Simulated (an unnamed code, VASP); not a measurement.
# CdS: VASP beside the unnamed code

```
Cd S
1.0
     4.26117    0.00000    0.00000
    -2.13058    3.69028    0.00000
     0.00000    0.00000    5.80417
Cd S
1 1
Direct
  0.00000 0.00000 0.44269
  0.66667 0.33333 0.43431
```

Alike in both runs: task relaxation of cell and atoms; functional PBEsol; dispersion D3(BJ); k mesh 7 × 7 × 5; occupations fermi-dirac, width 0.05 eV; no spin polarisation.

|  | VASP | unnamed code |
| --- | --- | --- |
| version | VASP 6.6.1 | unnamed code |
| potentials or method | VASP PAW PBE potentials, release 64 (Cd, S) | unnamed-code PAW |
| plane-wave cutoff (eV) | 550 | 420 |
| valence electrons in the cell | 18 | 26 |

The unnamed code gave:

* gap on the k mesh at the Fermi level, each at its own relaxed structure (eV): none
* relaxed volume (Å³/atom): 19.62
* relaxed length of the cell vector where the two differ most in proportion (Å): 3.667

Q: Which values does VASP return?

A: gap on the k mesh at the Fermi level, each at its own relaxed structure (eV): none; relaxed volume (Å³/atom): 19.77; relaxed length of the cell vector where the two differ most in proportion (Å): 3.676.

VASP's potentials were made for PBE, not for PBEsol. A gap of «none» marks a metal or a gap that the smearing closes. VASP's potentials hold 18 valence electrons a cell and the unnamed code's 26, so a difference there can come from the potentials and not from the codes.

Noted on VASP's run: the volume moved by over 15 %. Noted on the unnamed code's run: the volume moved by over 15 %; the plane-wave basis is chosen anew once the cell has moved, so the energies of steps on either side of that aren't comparable.

How long it took:

- unnamed code: 62 s of wall time on 2 threads of an Arm Neoverse V2, started by `dft run input.yaml --threads 2 --pin off --max-ram 5632MiB --backend cpu --events-out ev --progress --plain --runs-dir out`.

Each run was timed once on a host shared with other jobs, which can slow it. The unnamed code's time covers its whole relaxation, of 25 steps. The unnamed code was a development build. These times show the scale of the cost.
